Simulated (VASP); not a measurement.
A run of VASP 6.6.1:

INCAR

```
  ALGO = Normal
  EDIFF = 1E-6
  ENCUT = 520
  GGA = PE
  GGA_COMPAT = False
  ISIF = 2
  ISMEAR = -1
  LASPH = True
  LCHARG = True
  LELF = True
  LREAL = False
  LVHAR = True
  LWAVE = False
  NBANDS = 86
  NELECT = 138.0
  NELM = 120
  PREC = Accurate
  SIGMA = 0.01
```

File KPOINTS:

```
k-points
0
Gamma
  1 1 1
```

POSCAR

```
CuSi7O16
1.0
    0.0000000000      5.0813926894      7.0944098913
    5.0813926894      0.0000000000      7.0944098913
    5.0813926894      5.0813926894      0.0000000000
Si Cu O
7 1 16
Direct
    0.2564601476      0.2528763732      0.4504846702
    0.7461050224      0.7460990598      0.9586862067
    0.0638039872      0.6935093738      0.1369150949
    0.5914365446      0.1535640005      0.6203697048
    0.4108064037      0.8456358789      0.3651988265
    0.9391549574      0.3043695460      0.8930834765
    0.0011579988     -0.0008048442      0.3094230215
    0.5014945281      0.5000139420      0.7221948213
    0.1345785156      0.2283652233      0.6890984347
    0.5342199187      0.7910855143      0.1289322756
    0.4486032623      0.2985817054      0.7836493236
    0.9474105010      0.8649816682      0.2823736923
    0.4688132767      0.2081700941      0.4520421747
    0.8702182912      0.7698491609      1.0485113778
    0.2051103418      0.8488154927      0.4150988775
    0.7519047113      0.3176521522      0.8959124922
    0.0544848125      0.1331186965      0.0940972561
    0.5534412283      0.7021498781      0.5307653806
    0.3129477122      0.0925142384      0.3332551465
    0.8924336064      0.5162134145      0.9102485587
    0.2531089028      0.6783512621      0.9685219977
    0.7974904474      0.1498147247      0.4685615727
    0.1079947754      0.4825192327      0.3195737878
    0.6884956734      0.9068623930      0.7379593875
```

Potentials or basis: VASP PAW PBE potentials, release 64 (Si, Cu, O).

Launch:

```bash
$ cat potpaw_PBE.64/Si/POTCAR potpaw_PBE.64/Cu/POTCAR potpaw_PBE.64/O/POTCAR > POTCAR
$ mpirun -np 1 vasp_gam > vasp.out
```

Hardware: 1 thread of Intel(R) Xeon(R) Processor (Emerald Rapids) (shared host).

Question: Estimate the wall time of this run.

Answer: Wall time 3.3 min on 1 thread of Intel(R) Xeon(R) Processor (Emerald Rapids), with other jobs on the host, peak memory 0.55 GiB. Counts: scf iterations 17, k points 1.
